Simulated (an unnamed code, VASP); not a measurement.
## One calculation of Al6N, two programs

The input INCAR:

```
SYSTEM = Al6N
PREC     = Accurate       ! precision mode
ENCUT    = 520            ! plane-wave cutoff, eV
EDIFF    = 1E-6           ! SCF threshold, eV
ISMEAR   = 0              ! smearing method
SIGMA    = 0.1            ! smearing width, eV
LREAL    = .FALSE.        ! projectors in reciprocal space
LASPH    = .TRUE.         ! aspherical terms in the spheres
NELM     = 60             ! most SCF steps
ALGO     = Normal         ! electronic algorithm
ISIF     = 2              ! what is computed and relaxed
LWAVE    = .FALSE.        ! write WAVECAR
LCHARG   = .FALSE.        ! write CHGCAR
LDIPOL   = .TRUE.       
IDIPOL   = 3            
DIPOL    = 0.5 0.5 0.305
GGA      = PE             ! functional
NBANDS   = 36             ! bands
```

Contents of KPOINTS:

```
regular mesh
0
G
  5 5 1
  0 0 0
```

The input POSCAR:

```
Al6N
1.0
    5.7143028096      0.0000000000      0.0000000000
    0.0000000000      5.7143028096      0.0000000000
    0.0000000000      0.0000000000     22.1750227687
Al N
12 2
Direct
    0.2500000000      0.2500000000      0.1803831293
    0.2500000000      0.7500000000      0.1803831293
    0.7500000000      0.2500000000      0.1803831293
    0.7500000000      0.7500000000      0.1803831293
    0.0000000000      0.0000000000      0.2744094920
    0.0000000000      0.5000000000      0.2744094920
    0.5000000000      0.0000000000      0.2744094920
    0.5000000000      0.5000000000      0.2744094920
    0.2500000000      0.2500000000      0.3686590473
    0.2500000000      0.7500000000      0.3686590473
    0.7500000000      0.2500000000      0.3686590473
    0.7500000000      0.7500000000      0.3686590473
    0.3889628322      0.5000000000      0.4859080814
    0.6110371678      0.5000000000      0.4859080814
```

Input for the unnamed code:

```yaml
crystal:
  lattice:
    - [5.7143028096, 0.0, 0.0]
    - [0.0, 5.7143028096, 0.0]
    - [0.0, 0.0, 22.1750227687]
  atoms:
    - { symbol: Al, position: [0.25, 0.25, 0.1803831293] }
    - { symbol: Al, position: [0.25, 0.75, 0.1803831293] }
    - { symbol: Al, position: [0.75, 0.25, 0.1803831293] }
    - { symbol: Al, position: [0.75, 0.75, 0.1803831293] }
    - { symbol: Al, position: [0.0, 0.0, 0.274409492] }
    - { symbol: Al, position: [0.0, 0.5, 0.274409492] }
    - { symbol: Al, position: [0.5, 0.0, 0.274409492] }
    - { symbol: Al, position: [0.5, 0.5, 0.274409492] }
    - { symbol: Al, position: [0.25, 0.25, 0.3686590473] }
    - { symbol: Al, position: [0.25, 0.75, 0.3686590473] }
    - { symbol: Al, position: [0.75, 0.25, 0.3686590473] }
    - { symbol: Al, position: [0.75, 0.75, 0.3686590473] }
    - { symbol: "N", position: [0.3889628322, 0.5, 0.4859080814] }
    - { symbol: "N", position: [0.6110371678, 0.5, 0.4859080814] }
basis:
  ecutwfc: 420
kpoints:
  mp_grid: { grid: [5, 5, 1] }
hamiltonian:
  xc: pbe
scf:
  occupations: { method: gaussian, width: 0.1 }
output:
  forces: true
  eigenvalues: true
efield:
  axis: 3
  dipole_correction: true
  ramp_width: 0.04
```

Alike in both runs: task single point; functional PBE; k mesh 5 × 5 × 1; occupations gaussian, width 0.1 eV; no spin polarisation.

```csv
,VASP,unnamed code
version,VASP 6.6.1,unnamed code
potentials or method,"VASP PAW PBE potentials, release 64 (Al, N)","scalar-relativistic, plane waves, PAW"
plane-wave cutoff (eV),520,420
valence electrons in the cell,46,46
```

The unnamed code gave:

| Quantity | Value |
| --- | --- |
| gap on the k mesh at the Fermi level (eV) | none |
| rms of the force components (eV/Å) | 2.466 |

**Question.** Estimate VASP's values.

**Answer.** gap on the k mesh at the Fermi level (eV): none; rms of the force components (eV/Å): 2.423.

Atom by atom the forces differ by 0.044 eV/Å (rms over components). A gap of «none» marks a metal or a gap that the smearing closes. The functional is the same, so the differences come from potentials, cutoffs and numerics.

How long it took:

- unnamed code: 4.9 s of wall time on 4 threads of an Intel Xeon Platinum 8175M (Skylake/Cascade Lake), started by `dft run input.yaml --threads 4 --pin off --max-ram 12288MiB --backend cpu --events-out ev --progress --plain --runs-dir out`.

Each time is that of a single run on a host shared with other jobs, which can slow it. A run may also have computed things that aren't shown. The unnamed code was a development build.
